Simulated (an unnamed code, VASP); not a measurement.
# Sc2SbP3 in VASP and in the unnamed code

```xyz
6
Lattice="2.3005 1.3282 6.6952 -2.3005 1.3282 6.6952 0.0000 -2.6564 6.6952" Properties=species:S:1:pos:R:3 pbc="T T T"
Sc    0.0000    0.0000    8.2867
Sc    0.0000    0.0000   11.7991
Sb    0.0000    0.0000    0.0000
P    -1.1503    0.6641    3.3476
P     0.0000   -1.3282    3.3476
P     1.1503    0.6641    3.3476
```

Change from the starting cell: species swapped into the Ho2AlFe3 type (R-3m, No. 166).

Alike in both runs: functional PBE; k mesh 12 × 12 × 12; occupations gaussian, width 0.1 eV; no spin polarisation.

The unnamed code relaxed the structure, and its values are those at the end. VASP's run is a single point on that final structure, the one shown.

```csv
,VASP,unnamed code
version,VASP 6.6.1,unnamed code
potentials or method,"VASP PAW PBE potentials, release 64 (Sc_sv, Sb, P)","scalar-relativistic, plane waves, PAW"
plane-wave cutoff (eV),520,420
valence electrons in the cell,42,52
```

The unnamed code gave:

* gap on the k mesh at the Fermi level (eV): none
* pressure (GPa): 0.0
* rms of the force components (eV/Å): 0.003

Problem. Estimate VASP's values.

Solution. gap on the k mesh at the Fermi level (eV): none; pressure (GPa): -0.1; rms of the force components (eV/Å): 0.005.

A gap of «none» marks a metal or a gap that the smearing closes. The functional is the same, so the differences come from potentials, cutoffs and numerics. VASP's potentials hold 42 valence electrons a cell and the unnamed code's 52, so a difference there can come from the potentials and not from the codes.

Neither program's run includes spin-orbit coupling.

Run times:

|  | VASP | unnamed code |
| --- | --- | --- |
| wall time | not given | 270 s |
| run on | 1 core | 1 thread |
| processor | Intel Xeon 6975P-C (Granite Rapids) | Arm Neoverse V1 |
| launch command | `mpirun -np 1 vasp_std > vasp.out` | `dft run input.yaml --threads 1 --pin off --max-ram 2560MiB --backend cpu --events-out ev --progress --plain --runs-dir out` |

Each run was timed once on a host shared with other jobs, which can slow it. The unnamed code's time covers its whole relaxation, of 5 steps. The unnamed code was a development build.
